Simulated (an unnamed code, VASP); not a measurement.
# One calculation of CdS, two programs

The input POSCAR:

```
CdS
1.0
    4.1964359618      0.0000000000      0.0000000000
   -2.0982179809      3.6342201483      0.0000000000
    0.0000000000      0.0000000000      6.8291483493
Cd S
2 2
Direct
    0.6666666667      0.3333333333      0.5002281161
    0.3333333333      0.6666666667      0.0002281161
    0.6666666667      0.3333333333      0.8767718839
    0.3333333333      0.6666666667      0.3767718839
```

Contents of INCAR.step1:

```
ALGO = Normal
EDIFF = 1E-5
ENCUT = 520
GGA = PE
ISIF = 2
ISMEAR = 0
KPAR = 4
LASPH = True
LREAL = False
LWAVE = True
NBANDS = 26
NELM = 100
PREC = Accurate
SIGMA = 0.01
```

Contents of INCAR.step2:

```
ALGO = Normal
EDIFF = 1E-6
ENCUT = 520
GGA = PE
HFSCREEN = 0.2079
ISIF = 2
ISMEAR = 0
ISTART = 1
KPAR = 4
LASPH = True
LCHARG = True
LHFCALC = True
LREAL = False
LVHAR = True
LWAVE = False
NBANDS = 26
NELM = 100
PREC = Accurate
PRECFOCK = Normal
SIGMA = 0.01
```

Contents of KPOINTS:

```
k-points
0
Gamma
  6 6 4
```

Input for the unnamed code:

```yaml
crystal:
  lattice:
    - [4.1964359618, 0.0, 0.0]
    - [-2.0982179809, 3.6342201483, 0.0]
    - [0.0, 0.0, 6.8291483493]
  atoms:
    - { symbol: Cd, position: [0.6666666667, 0.3333333333, 0.5002281161] }
    - { symbol: Cd, position: [0.3333333333, 0.6666666667, 0.0002281161] }
    - { symbol: S, position: [0.6666666667, 0.3333333333, 0.8767718839] }
    - { symbol: S, position: [0.3333333333, 0.6666666667, 0.3767718839] }
basis:
  ecutwfc: 420
kpoints:
  mp_grid: { grid: [6, 6, 4] }
  band_path:
    path:
      - [0.0, 0.0, 0.0]
      - [0.5, 0.0, 0.0]
      - [0.3333333333, 0.3333333333, 0.0]
      - [0.0, 0.0, 0.5]
      - [0.5, 0.0, 0.5]
      - [0.3333333333, 0.3333333333, 0.5]
    npoints: 1
hamiltonian:
  xc: hse06
scf:
  occupations: { method: fixed }
  n_extra_bands: 5
output:
  forces: true
  stress: true
  eigenvalues: true
```

Alike in both runs: task single point; functional HSE06; k mesh 6 × 6 × 4; no spin polarisation.

|  | VASP | unnamed code |
| --- | --- | --- |
| version | VASP 6.6.1 | unnamed code |
| potentials or method | VASP PAW PBE potentials, release 64 (Cd, S) | scalar-relativistic, plane waves, PAW |
| plane-wave cutoff (eV) | 520 | 420 |
| occupations | gaussian, width 0.01 eV | fixed |
| valence electrons in the cell | 36 | 52 |

VASP gave:

```
gap on the k mesh at the Fermi level (eV)                     : 2.12
least direct gap on the mesh (eV)                             : 2.12
pressure (GPa)                                                : -0.9
traceless stress, the component that is largest in VASP (GPa) : -0.05
```

**Question.** Which values does the unnamed code return?

**Answer.** gap on the k mesh at the Fermi level (eV): 2.12; least direct gap on the mesh (eV): 2.12; pressure (GPa): -1.2; traceless stress, the component that is largest in VASP (GPa): -0.05.

VASP's potentials hold 36 valence electrons a cell and the unnamed code's 52, so a difference there can come from the potentials and not from the codes. The unnamed code's warnings: stress exchange threshold loose, stress scf threshold loose.

Time and hardware:

|  | unnamed code | VASP |
| --- | --- | --- |
| wall time | 145 s | not given |
| run on | 4 threads | 4 cores (one MPI rank each) |
| processor | Arm Neoverse N1 | Intel Xeon 6975P-C (Granite Rapids) |
| launch command | `dft run input.yaml --threads 4 --pin off --max-ram 6144MiB --backend cpu --events-out ev --progress --plain --runs-dir out` | `mpirun -np 4 vasp_std > vasp.out` |

Each run was timed once on a host shared with other jobs, which can slow it. A run may also have computed things that aren't shown. The unnamed code was a development build. These times show the scale of the cost.
